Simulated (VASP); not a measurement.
# TeW2Se3 (an interface model) in VASP: single point with PBEsol+D4

Aim: the single point of TeW2Se3 (an interface model) with PBEsol+D4.

All numbers are computed with VASP 6.6.1; they aren't measurements. Logs are shortened: lines on timing, memory, paths and dates and some standing lists are left out, and cuts for length are marked.

## Step 1: The cell of the first run

The cell holds layers of an interface, 6 atoms: a = 3.303 Å, b = 3.303 Å, c = 25.040 Å, α = 90.00°, β = 90.00°, γ = 120.00°.

## Step 2: Single point, PBEsol+D4

Contents of INCAR:

```
PREC = Accurate ; ENCUT = 400
EDIFF = 1E-6 ; ISMEAR = 0
SIGMA = 0.04 ; LREAL = False
LASPH = True ; NELM = 120
ALGO = Normal ; ISIF = 2
LWAVE = False ; LCHARG = False
LDIPOL = True ; IDIPOL = 3
DIPOL = 0.5 0.5 0.498 ; GGA = PS
IVDW = 13 ; NBANDS = 35
GGA_COMPAT = False ; NELMDL = -8
```

Contents of KPOINTS:

```
Automatic mesh
0
Gamma
  12 12 1
```

Contents of POSCAR:

```
TeW2Se3
1.0
    3.3033090957      0.0000000000      0.0000000000
   -1.6516545479      2.8607495934      0.0000000000
    0.0000000000      0.0000000000     25.0400000000
Se W Te
3 2 1
Direct
    0.6666666667      0.3333333333      0.3047035047
    0.6666666667      0.3333333333      0.4370441963
    0.0000000000      0.0000000000      0.5567516820
    0.3333333333      0.6666666667      0.3709270971
    0.3333333333      0.6666666667      0.6223813095
    0.0000000000      0.0000000000      0.6982081848
```

Potentials or basis: VASP PAW PBE potentials, release 64 (Se, W_sv, Te).

Command:

```
cat potpaw_PBE.64/Se/POTCAR potpaw_PBE.64/W_sv/POTCAR potpaw_PBE.64/Te/POTCAR > POTCAR
mpirun -np 1 vasp_std > vasp.out
```

OUTCAR:

```text
PREC = Accurate
   ENCUT = 400
   EDIFF = 1E-6
   ISMEAR = 0
   LREAL = False
   LASPH = True
   NELM = 120
   ISIF = 2
   GGA = PS
   IVDW = 13
   NELMDL = -8

 ion  position               nearest neighbor table
   1  0.667  0.333  0.305-   4 2.53   4 2.53   4 2.53
   2  0.667  0.333  0.437-   4 2.53   4 2.53   4 2.53
   3  0.000  0.000  0.557-   5 2.52   5 2.52   5 2.52
   4  0.333  0.667  0.371-   2 2.53   2 2.53   2 2.53   1 2.53   1 2.53   1 2.53
   5  0.333  0.667  0.622-   3 2.52   3 2.52   3 2.52   6 2.69   6 2.69   6 2.69
   6  0.000  0.000  0.698-   5 2.69   5 2.69   5 2.69

  LATTYP: Found a hexagonal cell.
 ALAT       =     3.3033090957
 C/A-ratio  =     7.5802776169

  Lattice vectors:

 A1 = (   3.3033090957,   0.0000000000,   0.0000000000)
 A2 = (  -1.6516545479,   2.8607495934,   0.0000000000)
 A3 = (   0.0000000000,   0.0000000000,  25.0400000000)

Analysis of symmetry for initial positions (statically):
=====================================================================
 Subroutine PRICEL returns:
 Original cell was already a primitive cell.

 Routine SETGRP: Setting up the symmetry group for a
 hexagonal supercell.

 Subroutine GETGRP returns: Found  6 space group operations
 (whereof  6 operations were pure point group operations)
 out of a pool of 24 trial point group operations.

The static configuration has the point symmetry C_3v.

Analysis of symmetry for dynamics (positions and initial velocities):
=====================================================================
 Subroutine PRICEL returns:
 Original cell was already a primitive cell.

 Routine SETGRP: Setting up the symmetry group for a
 hexagonal supercell.

 Subroutine GETGRP returns: Found  6 space group operations
 (whereof  6 operations were pure point group operations)
 out of a pool of 24 trial point group operations.

The dynamic configuration has the point symmetry C_3v.

 Subroutine INISYM returns: Found  6 space group operations
 (whereof  6 operations are pure point group operations),
 and found     1 'primitive' translations

----------------------------------------------------------------------------------------

                                     Primitive cell

  volume of cell :     236.6265

  direct lattice vectors                    reciprocal lattice vectors
     3.303309096  0.000000000  0.000000000     0.302726742  0.174779366  0.000000000
    -1.651654548  2.860749593  0.000000000     0.000000000  0.349558732  0.000000000
     0.000000000  0.000000000 25.040000000     0.000000000  0.000000000  0.039936102

  length of vectors
     3.303309096  3.303309096 25.040000000     0.349558732  0.349558732  0.039936102

  position of ions in fractional coordinates (direct lattice)
     0.666666667  0.333333333  0.304703505
     0.666666667  0.333333333  0.437044196
     0.000000000  0.000000000  0.556751682
     0.333333333  0.666666667  0.370927097
     0.333333333  0.666666667  0.622381309
     0.000000000  0.000000000  0.698208185

  ion indices of the primitive-cell ions
   primitive index   ion index
                 1           1
                 2           2
                 3           3
                 4           4
                 5           5
                 6           6

----------------------------------------------------------------------------------------

 KPOINTS: Automatic mesh

Automatic generation of k-mesh.
 Grid dimensions read from file:
 generate k-points for:   12   12    1

 Generating k-lattice:

  Cartesian coordinates                     Fractional coordinates (reciprocal lattice)
     0.025227228  0.014564947  0.000000000     0.083333333  0.000000000  0.000000000
     0.000000000  0.029129894  0.000000000     0.000000000  0.083333333  0.000000000
     0.000000000  0.000000000  0.039936102     0.000000000  0.000000000  1.000000000

  Length of vectors
     0.029129894  0.029129894  0.039936102

  Shift w.r.t. Gamma in fractional coordinates (k-lattice)
     0.000000000  0.000000000  0.000000000

 Subroutine IBZKPT returns following result:
 ===========================================

 Found     19 irreducible k-points:

 Following reciprocal coordinates:
            Coordinates               Weight
  0.000000  0.000000  0.000000      1.000000
  0.083333  0.000000  0.000000      6.000000
  0.166667  0.000000  0.000000      6.000000
  0.250000  0.000000  0.000000      6.000000
  0.333333  0.000000  0.000000      6.000000
  0.416667  0.000000  0.000000      6.000000
[... 11 lines left out ...]
  0.333333  0.250000  0.000000     12.000000
  0.333333  0.333333  0.000000      2.000000
   k-points           NKPTS =     19   k-points in BZ     NKDIM =     19   number of bands    NBANDS=     35
   number of dos      NEDOS =    301   number of ions     NIONS =      6
   total plane-waves  NPLWV =  96768
   dimension x,y,z NGX =    24 NGY =   24 NGZ =  168
   dimension x,y,z NGXF=    48 NGYF=   48 NGZF=  336
   ions per type =               3   2   1
   NGX,Y,Z   is equivalent  to a cutoff of  12.08, 12.08, 11.15 a.u.
   NGXF,Y,Z  is equivalent  to a cutoff of  24.16, 24.16, 22.31 a.u.
 SYSTEM =  unknown system
   PREC   = accura    normal or accurate (medium, high low for compatibility)
   ISTART =      0    job   : 0-new  1-cont  2-samecut
   ICHARG =      2    charge: 1-file 2-atom 10-const
   ISPIN  =      1    spin polarized calculation?
   LNONCOLLINEAR =      F non collinear calculations
   LSORBIT =      F    spin-orbit coupling
   LASPH  =      T    aspherical Exc in radial PAW
   ENCUT  =  400.0 eV  29.40 Ry    5.42 a.u.   5.39  5.39 40.83*2*pi/ulx,y,z
   NELM   =    120;   NELMIN=  2; NELMDL= -8     # of ELM steps
   EDIFF  = 0.1E-05   stopping-criterion for ELM
   LREAL  =      F    real-space projection
   EDIFFG = 0.1E-04   stopping-criterion for IOM
   NSW    =      0    number of steps for IOM
   IBRION =     -1    ionic relax: 0-MD 1-quasi-New 2-CG
   NFREE  =      0    steps in history (QN), initial steepest desc. (CG)
   ISIF   =      2    stress and relaxation
   ISYM   =      2    0-nonsym 1-usesym 2-fastsym
   POTIM  = 0.5000    time-step for ionic-motion
   TEBEG  =    0.0;   TEEND  =   0.0 temperature during run
   PSTRESS=    0.0 pullay stress
   NELECT =      52.0000    total number of electrons
   NUPDOWN=      -1.0000    fix difference up-down
   EMIN   =  10.00;   EMAX   =-10.00  energy-range for DOS
   EFERMI =   0.00;   METHOD = LEGACY
   ISMEAR =     0;   SIGMA  =   0.04  broadening in eV -4-tet -1-fermi 0-gaus
   EFERMI_NEDOS =   21; number of points for ismear=-14 and -15
   IALGO  =     38    algorithm
   IMIX   =      4    mixing-type and parameters
     AMIX     =   0.40;   BMIX     =  1.00
     AMIX_MAG =   1.60;   BMIX_MAG =  1.00
  volume/ion in A,a.u.               =      39.44       266.14
  Fermi-wavevector in a.u.,A,eV,Ry     =   0.987919  1.866897 13.279077  0.975985
  Thomas-Fermi vector in A             =   2.119408
   LORBIT       =      0    0 simple, 1 ext, 2 COOP (PROOUT), +10 PAW based schemes
   GGA     = PS    functional components
   LHFCALC =     F    Hartree Fock is set to
   AEXX    =    0.0000 exact exchange contribution
   IVDW    =    13    specifies the selected vdW correction
   LEPSILON=     F    determine dielectric tensor
   LRPA    =     F    only Hartree local field effects (RPA)
 non-spin polarized calculation
 Gauss-broadening in eV      SIGMA  =   0.04
  energy-cutoff  :      400.00
  volume of cell :      236.63
 maximum number of plane-waves:      4353
 NGX is ok and might be reduce to    24
   NGX = 11   NGY = 11   NGZ = 81

 dipolmoment           0.000000      0.000000      0.000005 electrons x Angstroem

 number of electron      51.9999990 magnetization

 dipolmoment           0.000000      0.000000     -0.035153 electrons x Angstroem

 Free energy of the ion-electron system (eV)
  ---------------------------------------------------
  ext. energy  EPLUGINS =         0.00000000
  ---------------------------------------------------
  free energy    TOTEN  =       -45.22295796 eV

  energy without entropy =      -45.22295796  energy(sigma->0) =      -45.22295796

 E-fermi :   1.9645     XC(G=0):  -6.1869

 val. band max:        1.6253418405   @ k =   0.0000   0.0000   0.0000
 cond. band min:       2.5872977875   @ k =   0.1667   0.1667   0.0000
 fundamental gap:      0.9619559470
 Fermi energy:         1.9644839078

 k-point     1 :       0.0000    0.0000    0.0000
  band No.  band energies     occupation
      1     -72.7090      2.00000
      2     -72.5301      2.00000
      3     -36.9545      2.00000
      4     -36.8461      2.00000
      5     -36.8357      2.00000
      6     -36.8357      2.00000
[... 27 lines left out ...]
     34       5.3707      0.00000
     35       5.3707      0.00000

 k-point     2 :       0.0833    0.0000    0.0000
  band No.  band energies     occupation
      1     -72.7083      2.00000
      2     -72.5294      2.00000
      3     -36.9515      2.00000
      4     -36.8511      2.00000
      5     -36.8432      2.00000
      6     -36.8393      2.00000
[... 27 lines left out ...]
     34       5.2579      0.00000
     35       5.3783      0.00000

 k-point     3 :       0.1667    0.0000    0.0000
  band No.  band energies     occupation
      1     -72.7065      2.00000
      2     -72.5276      2.00000
      3     -36.9434      2.00000
      4     -36.8929      2.00000
      5     -36.8491      2.00000
      6     -36.8351      2.00000
[... 27 lines left out ...]
     34       5.2743      0.00000
     35       5.7459      0.00000
[... 533 lines left out ...]
 k-point    18 :       0.3333    0.2500    0.0000
  band No.  band energies     occupation
      1     -72.6983      2.00000
      2     -72.5194      2.00000
      3     -37.0224      2.00000
      4     -36.9540      2.00000
      5     -36.9062      2.00000
      6     -36.8349      2.00000
[... 27 lines left out ...]
     34       5.9848      0.00000
     35       6.2681      0.00000

 k-point    19 :       0.3333    0.3333    0.0000
  band No.  band energies     occupation
      1     -72.6979      2.00000
      2     -72.5191      2.00000
      3     -37.0053      2.00000
      4     -36.9805      2.00000
      5     -36.9048      2.00000
      6     -36.8171      2.00000
[... 27 lines left out ...]
     34       6.2001      0.00000
     35       6.4008      0.00000

------------------------ aborting loop because EDIFF is reached ----------------------------------------

 vacuum level on the upper side and lower side of the slab       (xc-potential included)        -0.450         0.175

  DFT-D4 for vdW energy calculation

  Edisp (eV):   -1.52313

  FORCE on cell =-STRESS in cart. coord.  units (eV):
  Direction    XX          YY          ZZ          XY          YZ          ZX
  --------------------------------------------------------------------------------------
  -------------------------------------------------------------------------------------
  Total       0.36905     0.36905     0.32220    -0.00000     0.00000    -0.00000
  in kB       2.49884     2.49884     2.18160    -0.00000     0.00000    -0.00000
  external pressure =        2.39 kB  Pullay stress =        0.00 kB

 VOLUME and BASIS-vectors are now :
 -----------------------------------------------------------------------------
  energy-cutoff  :      400.00
  volume of cell :      236.63
      direct lattice vectors                 reciprocal lattice vectors
     3.303309096  0.000000000  0.000000000     0.302726742  0.174779366  0.000000000
    -1.651654548  2.860749593  0.000000000     0.000000000  0.349558732  0.000000000
     0.000000000  0.000000000 25.040000000     0.000000000  0.000000000  0.039936102

 POSITION                                       TOTAL-FORCE (eV/Angst)
 -----------------------------------------------------------------------------------
      1.65165      0.95358      7.62978        -0.000000      0.000000     -0.057027
      1.65165      0.95358     10.94359         0.000000      0.000000      0.054957
      0.00000      0.00000     13.94106         0.000000     -0.000000     -0.054173
     -0.00000      1.90717      9.28801        -0.000000      0.000000     -0.004120
     -0.00000      1.90717     15.58443         0.000000      0.000000      0.018350
      0.00000      0.00000     17.48313        -0.000000      0.000000      0.042013
 -----------------------------------------------------------------------------------
    total drift:                                0.000000     -0.000000      0.000197

  FREE ENERGIE OF THE ION-ELECTRON SYSTEM (eV)
  ---------------------------------------------------
  free  energy   TOTEN  =       -46.7460879472 eV

  energy  without entropy=      -46.7460879472  energy(sigma->0) =      -46.74608795

 vacuum level on the upper side and lower side of the slab         5.756         6.370
```

It took 3.9 min on 1 thread of Intel Xeon 8481C, shared host; peak memory 0.35 GiB.

Results:

```yaml
Free_energy: -46.7461 eV
Largest_force: 0.057 eV/Å
Band_gap_on_the_k_mesh: 0.96 eV (least direct gap 1.54 eV)
Dispersion_energy_per_atom: -0.254 eV
```

Forces in eV/Å, atoms in the order of the input:
```
Se   0.000  0.000 -0.057
Se   0.000  0.000  0.055
Se   0.000  0.000 -0.054
W    0.000  0.000 -0.004
W    0.000  0.000  0.018
Te   0.000  0.000  0.042
```

Caveat: the PAW data sets were made with another functional, which shifts forces and pressure a little; spin-orbit coupling is left out, which moves the levels of the heavy elements.
